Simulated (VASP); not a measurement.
# Al in VASP: single point with PBEsol

Aim: the single point of Al with PBEsol.

Everything below comes from runs of VASP 6.6.1. Logs are shortened: lines on timing, memory, paths and dates and some standing lists are left out, and cuts for length are marked.

## (1) The cell of the first run

The cell holds a slab with vacuum, 9 atoms: a = 2.836 Å, b = 2.836 Å, c = 34.138 Å, α = 90.00°, β = 90.00°, γ = 120.00°.

## (2) Single point, PBEsol

INCAR reads:

```
PREC     = Accurate       # precision mode
ENCUT    = 400            # plane-wave cutoff, eV
EDIFF    = 1E-6           # SCF threshold, eV
ISMEAR   = 0              # smearing method
SIGMA    = 0.1            # smearing width, eV
LREAL    = F              # projectors in reciprocal space
LASPH    = T              # aspherical terms in the spheres
NELM     = 120            # most SCF steps
ALGO     = Normal         # electronic algorithm
ISIF     = 2              # what is computed and relaxed
LWAVE    = F              # write WAVECAR
LCHARG   = T              # write CHGCAR
LDIPOL   = T            
IDIPOL   = 3            
DIPOL    = 0.5 0.5 0.390
GGA      = PS             # functional
LELF     = T              # ELF
LVHAR    = T            
LVACPOTAV= T            
NBANDS   = 24             # bands
GGA_COMPAT= F            
NELMDL   = -8
```

KPOINTS reads:

```
regular mesh
0
Gamma
  12 12 1
```

POSCAR reads:

```
Al
1.0
    2.8360890835      0.0000000000      0.0000000000
   -1.4180445418      2.4561251937      0.0000000000
    0.0000000000      0.0000000000     34.1378328992
Al
9
Direct
    0.3333333333      0.6666666667      0.1171720540
    0.0000000000      0.0000000000      0.1854391542
    0.6666666667      0.3333333333      0.2537062546
    0.0000000000      0.0000000000      0.3219733548
    0.3333333333      0.6666666667      0.3896661170
    0.0000000000      0.0000000000      0.4573304552
    0.6666666667      0.3333333333      0.5260691483
    0.0000000000      0.0000000000      0.5941774963
    0.3333333333      0.6666666667      0.6631303447
```

Potentials or basis: VASP PAW PBE potentials, release 64 (Al).

On the command line:

```bash
cat potpaw_PBE.64/Al/POTCAR > POTCAR
mpirun -np 1 vasp_std > vasp.out
```

OUTCAR:

```text
PREC = Accurate
   ENCUT = 400
   EDIFF = 1E-6
   ISMEAR = 0
   LREAL = F
   LASPH = T
   NELM = 120
   ISIF = 2
   GGA = PS
   NELMDL = -8

 ion  position               nearest neighbor table
   1  0.333  0.667  0.117-   2 2.85   2 2.85   2 2.85
   2  0.000  0.000  0.185-   1 2.85   1 2.85   1 2.85   3 2.85   3 2.85   3 2.85
   3  0.667  0.333  0.254-   4 2.85   4 2.85   4 2.85   2 2.85   2 2.85   2 2.85
   4  0.000  0.000  0.322-   5 2.83   5 2.83   5 2.83   3 2.85   3 2.85   3 2.85
   5  0.333  0.667  0.390-   6 2.83   6 2.83   6 2.83   4 2.83   4 2.83   4 2.83
   6  0.000  0.000  0.457-   5 2.83   5 2.83   5 2.83   7 2.86   7 2.86   7 2.86
   7  0.667  0.333  0.526-   8 2.84   8 2.84   8 2.84   6 2.86   6 2.86   6 2.86
   8  0.000  0.000  0.594-   7 2.84   7 2.84   7 2.84   9 2.87   9 2.87   9 2.87
   9  0.333  0.667  0.663-   8 2.87   8 2.87   8 2.87

  LATTYP: Found a hexagonal cell.
 ALAT       =     2.8360890835
 C/A-ratio  =    12.0369395651

  Lattice vectors:

 A1 = (   2.8360890835,   0.0000000000,   0.0000000000)
 A2 = (  -1.4180445418,   2.4561251937,   0.0000000000)
 A3 = (   0.0000000000,   0.0000000000,  34.1378328992)

Analysis of symmetry for initial positions (statically):
=====================================================================
 Subroutine PRICEL returns:
 Original cell was already a primitive cell.

 Routine SETGRP: Setting up the symmetry group for a
 hexagonal supercell.

 Subroutine GETGRP returns: Found  6 space group operations
 (whereof  6 operations were pure point group operations)
 out of a pool of 24 trial point group operations.

The static configuration has the point symmetry C_3v.

Analysis of symmetry for dynamics (positions and initial velocities):
=====================================================================
 Subroutine PRICEL returns:
 Original cell was already a primitive cell.

 Routine SETGRP: Setting up the symmetry group for a
 hexagonal supercell.

 Subroutine GETGRP returns: Found  6 space group operations
 (whereof  6 operations were pure point group operations)
 out of a pool of 24 trial point group operations.

The dynamic configuration has the point symmetry C_3v.

 Subroutine INISYM returns: Found  6 space group operations
 (whereof  6 operations are pure point group operations),
 and found     1 'primitive' translations

----------------------------------------------------------------------------------------

                                     Primitive cell

  volume of cell :     237.7970

  direct lattice vectors                    reciprocal lattice vectors
     2.836089084  0.000000000  0.000000000     0.352598233  0.203572685  0.000000000
    -1.418044542  2.456125194  0.000000000     0.000000000  0.407145370  0.000000000
     0.000000000  0.000000000 34.137832899     0.000000000  0.000000000  0.029293014

  length of vectors
     2.836089084  2.836089084 34.137832899     0.407145370  0.407145370  0.029293014

  position of ions in fractional coordinates (direct lattice)
     0.333333333  0.666666667  0.117172054
     0.000000000  0.000000000  0.185439154
     0.666666667  0.333333333  0.253706255
     0.000000000  0.000000000  0.321973355
     0.333333333  0.666666667  0.389666117
     0.000000000  0.000000000  0.457330455
     0.666666667  0.333333333  0.526069148
     0.000000000  0.000000000  0.594177496
     0.333333333  0.666666667  0.663130345

  ion indices of the primitive-cell ions
   primitive index   ion index
                 1           1
                 2           2
                 3           3
                 4           4
                 5           5
                 6           6
                 7           7
                 8           8
                 9           9

----------------------------------------------------------------------------------------

 KPOINTS: regular mesh

Automatic generation of k-mesh.
 Grid dimensions read from file:
 generate k-points for:   12   12    1

 Generating k-lattice:

  Cartesian coordinates                     Fractional coordinates (reciprocal lattice)
     0.029383186  0.016964390  0.000000000     0.083333333 -0.000000000  0.000000000
     0.000000000  0.033928781  0.000000000     0.000000000  0.083333333  0.000000000
     0.000000000  0.000000000  0.029293014     0.000000000  0.000000000  1.000000000

  Length of vectors
     0.033928781  0.033928781  0.029293014

  Shift w.r.t. Gamma in fractional coordinates (k-lattice)
     0.000000000  0.000000000  0.000000000

 Subroutine IBZKPT returns following result:
 ===========================================

 Found     19 irreducible k-points:

 Following reciprocal coordinates:
            Coordinates               Weight
  0.000000  0.000000  0.000000      1.000000
  0.083333  0.000000  0.000000      6.000000
  0.166667  0.000000  0.000000      6.000000
  0.250000  0.000000  0.000000      6.000000
  0.333333  0.000000  0.000000      6.000000
  0.416667  0.000000  0.000000      6.000000
[... 11 lines left out ...]
  0.333333  0.250000  0.000000     12.000000
  0.333333  0.333333  0.000000      2.000000
   k-points           NKPTS =     19   k-points in BZ     NKDIM =     19   number of bands    NBANDS=     24
   number of dos      NEDOS =    301   number of ions     NIONS =      9
   total plane-waves  NPLWV =  72576
   dimension x,y,z NGX =    18 NGY =   18 NGZ =  224
   dimension x,y,z NGXF=    36 NGYF=   36 NGZF=  448
   ions per type =               9
   NGX,Y,Z   is equivalent  to a cutoff of  10.55, 10.55, 10.91 a.u.
   NGXF,Y,Z  is equivalent  to a cutoff of  21.10, 21.10, 21.82 a.u.
 SYSTEM =  unknown system
   PREC   = accura    normal or accurate (medium, high low for compatibility)
   ISTART =      0    job   : 0-new  1-cont  2-samecut
   ICHARG =      2    charge: 1-file 2-atom 10-const
   ISPIN  =      1    spin polarized calculation?
   LNONCOLLINEAR =      F non collinear calculations
   LSORBIT =      F    spin-orbit coupling
   LASPH  =      T    aspherical Exc in radial PAW
   ENCUT  =  400.0 eV  29.40 Ry    5.42 a.u.   4.62  4.62 55.67*2*pi/ulx,y,z
   NELM   =    120;   NELMIN=  2; NELMDL= -8     # of ELM steps
   EDIFF  = 0.1E-05   stopping-criterion for ELM
   LREAL  =      F    real-space projection
   EDIFFG = 0.1E-04   stopping-criterion for IOM
   NSW    =      0    number of steps for IOM
   IBRION =     -1    ionic relax: 0-MD 1-quasi-New 2-CG
   NFREE  =      0    steps in history (QN), initial steepest desc. (CG)
   ISIF   =      2    stress and relaxation
   ISYM   =      2    0-nonsym 1-usesym 2-fastsym
   POTIM  = 0.5000    time-step for ionic-motion
   TEBEG  =    0.0;   TEEND  =   0.0 temperature during run
   PSTRESS=    0.0 pullay stress
   NELECT =      27.0000    total number of electrons
   NUPDOWN=      -1.0000    fix difference up-down
   EMIN   =  10.00;   EMAX   =-10.00  energy-range for DOS
   EFERMI =   0.00;   METHOD = LEGACY
   ISMEAR =     0;   SIGMA  =   0.10  broadening in eV -4-tet -1-fermi 0-gaus
   EFERMI_NEDOS =   21; number of points for ismear=-14 and -15
   IALGO  =     38    algorithm
   IMIX   =      4    mixing-type and parameters
     AMIX     =   0.40;   BMIX     =  1.00
     AMIX_MAG =   1.60;   BMIX_MAG =  1.00
  volume/ion in A,a.u.               =      26.42       178.30
  Fermi-wavevector in a.u.,A,eV,Ry     =   0.792734  1.498049  8.550264  0.628427
  Thomas-Fermi vector in A             =   1.898530
   LORBIT       =      0    0 simple, 1 ext, 2 COOP (PROOUT), +10 PAW based schemes
   GGA     = PS    functional components
   LHFCALC =     F    Hartree Fock is set to
   AEXX    =    0.0000 exact exchange contribution
   IVDW    =     0    specifies the selected vdW correction
   LEPSILON=     F    determine dielectric tensor
   LRPA    =     F    only Hartree local field effects (RPA)
 non-spin polarized calculation
 Gauss-broadening in eV      SIGMA  =   0.10
  energy-cutoff  :      400.00
  volume of cell :      237.80
 maximum number of plane-waves:      4374
   NGX =  9   NGY =  9   NGZ =111

 dipolmoment           0.000000      0.000000      0.000522 electrons x Angstroem

 number of electron      26.9999999 magnetization

 dipolmoment           0.000000      0.000000     -0.000322 electrons x Angstroem

 Free energy of the ion-electron system (eV)
  ---------------------------------------------------
  ext. energy  EPLUGINS =         0.00000000
  ---------------------------------------------------
  free energy    TOTEN  =       -35.91459412 eV

  energy without entropy =      -35.89098177  energy(sigma->0) =      -35.90278795

 E-fermi :   3.4038     XC(G=0):  -6.8723

 val. band max:        3.3888057739   @ k =   0.1667   0.0833   0.0000
 cond. band min:       3.4056549736   @ k =   0.4167   0.0000   0.0000
 fundamental gap:      0.0168491997
 Fermi energy:         3.4038139625

 k-point     1 :       0.0000    0.0000    0.0000
  band No.  band energies     occupation
      1      -7.7247      2.00000
      2      -7.4695      2.00000
      3      -7.0979      2.00000
      4      -6.5544      2.00000
      5      -5.8854      2.00000
      6      -5.0819      2.00000
[... 16 lines left out ...]
     23      13.0196      0.00000
     24      14.3737      0.00000

 k-point     2 :       0.0833    0.0000    0.0000
  band No.  band energies     occupation
      1      -7.5546      2.00000
      2      -7.2996      2.00000
      3      -6.9284      2.00000
      4      -6.3854      2.00000
      5      -5.7172      2.00000
      6      -4.9145      2.00000
[... 16 lines left out ...]
     23      11.9717      0.00000
     24      12.2626      0.00000

 k-point     3 :       0.1667    0.0000    0.0000
  band No.  band energies     occupation
      1      -7.0454      2.00000
      2      -6.7912      2.00000
      3      -6.4212      2.00000
      4      -5.8799      2.00000
      5      -5.2139      2.00000
      6      -4.4136      2.00000
[... 16 lines left out ...]
     23       9.8358      0.00000
     24      10.1881      0.00000

 k-point     4 :       0.2500    0.0000    0.0000
  band No.  band energies     occupation
      1      -6.2010      2.00000
      2      -5.9480      2.00000
      3      -5.5801      2.00000
      4      -5.0415      2.00000
      5      -4.3795      2.00000
      6      -3.5835      2.00000
[... 16 lines left out ...]
     23       8.9631      0.00000
     24       9.1448      0.00000

 k-point     5 :       0.3333    0.0000    0.0000
  band No.  band energies     occupation
      1      -5.0277      2.00000
      2      -4.7763      2.00000
      3      -4.4115      2.00000
      4      -3.8769      2.00000
      5      -3.2214      2.00000
      6      -2.4323      2.00000
[... 316 lines left out ...]
 k-point    17 :       0.2500    0.2500    0.0000
  band No.  band energies     occupation
      1      -3.2047      2.00000
      2      -2.9562      2.00000
      3      -2.5967      2.00000
      4      -2.0695      2.00000
      5      -1.4284      2.00000
      6      -0.6552      2.00000
[... 16 lines left out ...]
     23       5.4841      0.00000
     24       5.9112      0.00000

 k-point    18 :       0.3333    0.2500    0.0000
  band No.  band energies     occupation
      1      -1.5717      2.00000
      2      -1.3270      2.00000
      3      -0.9753      2.00000
      4      -0.4604      2.00000
      5       0.1308      2.00000
      6       0.3507      2.00000
[... 16 lines left out ...]
     23       5.2596      0.00000
     24       5.5136      0.00000

 k-point    19 :       0.3333    0.3333    0.0000
  band No.  band energies     occupation
      1       0.1088      2.00000
      2       0.2369      2.00000
      3       0.2392      2.00000
      4       0.3536      2.00000
      5       0.4445      2.00000
      6       0.4866      2.00000
[... 16 lines left out ...]
     23       4.9175      0.00000
     24       5.1008      0.00000

------------------------ aborting loop because EDIFF is reached ----------------------------------------

  FORCE on cell =-STRESS in cart. coord.  units (eV):
  Direction    XX          YY          ZZ          XY          YZ          ZX
  --------------------------------------------------------------------------------------
  -------------------------------------------------------------------------------------
  Total       -1.1256835     -1.1256835      0.1384805      0.0000000      0.0000000      0.0000000
  in kB       -7.5843887     -7.5843887      0.9330240      0.0000000      0.0000000      0.0000000
  external PRESSURE =      -4.7452511 kB  Pullay stress =       0.0000000 kB

 VOLUME and BASIS-vectors are now :
 -----------------------------------------------------------------------------
  energy-cutoff  :      400.00
  volume of cell :      237.80
      direct lattice vectors                 reciprocal lattice vectors
     2.836089084  0.000000000  0.000000000     0.352598233  0.203572685  0.000000000
    -1.418044542  2.456125194  0.000000000     0.000000000  0.407145370  0.000000000
     0.000000000  0.000000000 34.137832899     0.000000000  0.000000000  0.029293014

 POSITION                                       TOTAL-FORCE (eV/Angst)
 -----------------------------------------------------------------------------------
     -0.00000      1.63742      4.00000        -0.000000      0.000000     -0.053708
      0.00000      0.00000      6.33049        -0.000000      0.000000      0.063916
      1.41804      0.81871      8.66098         0.000000      0.000000     -0.043029
      0.00000      0.00000     10.99147        -0.000000      0.000000      0.032399
     -0.00000      1.63742     13.30236         0.000000      0.000000     -0.002783
      0.00000      0.00000     15.61227        -0.000000      0.000000      0.008372
      1.41804      0.81871     17.95886        -0.000000      0.000000     -0.007890
      0.00000      0.00000     20.28393        -0.000000      0.000000      0.010977
     -0.00000      1.63742     22.63783        -0.000000     -0.000000     -0.008254
 -----------------------------------------------------------------------------------
    total drift:                               -0.000000      0.000000      0.000005

  FREE ENERGIE OF THE ION-ELECTRON SYSTEM (eV)
  ---------------------------------------------------
  free  energy   TOTEN  =       -35.9145941207 eV

  energy  without entropy=      -35.8909817725  energy(sigma->0) =      -35.90278795

 vacuum level on the upper side and lower side of the slab         7.532         7.540
```

Wall time 2.4 min (1 thread of Intel Xeon (Emerald Rapids), shared host); peak memory 0.26 GiB.

What came out:

```
Free energy            : -35.9146 eV
Largest force          : 0.064 eV/Å
Band gap on the k mesh : zero (an odd number of electrons rules out a gap without spin polarisation)
```

Forces in eV/Å, atoms in the order of the input:
```
Al   0.000  0.000 -0.054
Al   0.000  0.000  0.064
Al   0.000  0.000 -0.043
Al   0.000  0.000  0.032
Al   0.000  0.000 -0.003
Al   0.000  0.000  0.008
Al   0.000  0.000 -0.008
Al   0.000  0.000  0.011
Al   0.000  0.000 -0.008
```

Levels at points of the mesh, in eV from the Fermi level:
| k point | band 9 | band 10 | band 11 | band 12 | band 13 | band 14 | band 15 | band 16 | band 17 | band 18 |
| --- | --- | --- | --- | --- | --- | --- | --- | --- | --- | --- |
| (0.00, 0.00, 0.00) | -5.20 | -4.03 | -2.56 | -1.09 | 0.43 | 1.90 | 3.14 | 4.02 | 4.21 | 5.48 |
| (0.50, 0.00, 0.00) | -3.64 | -3.04 | -2.62 | -2.47 | -1.89 | -1.27 | -0.55 | -0.45 | 0.61 | 0.84 |

Caveat: the PAW data sets were made with another functional, which shifts forces and pressure a little.
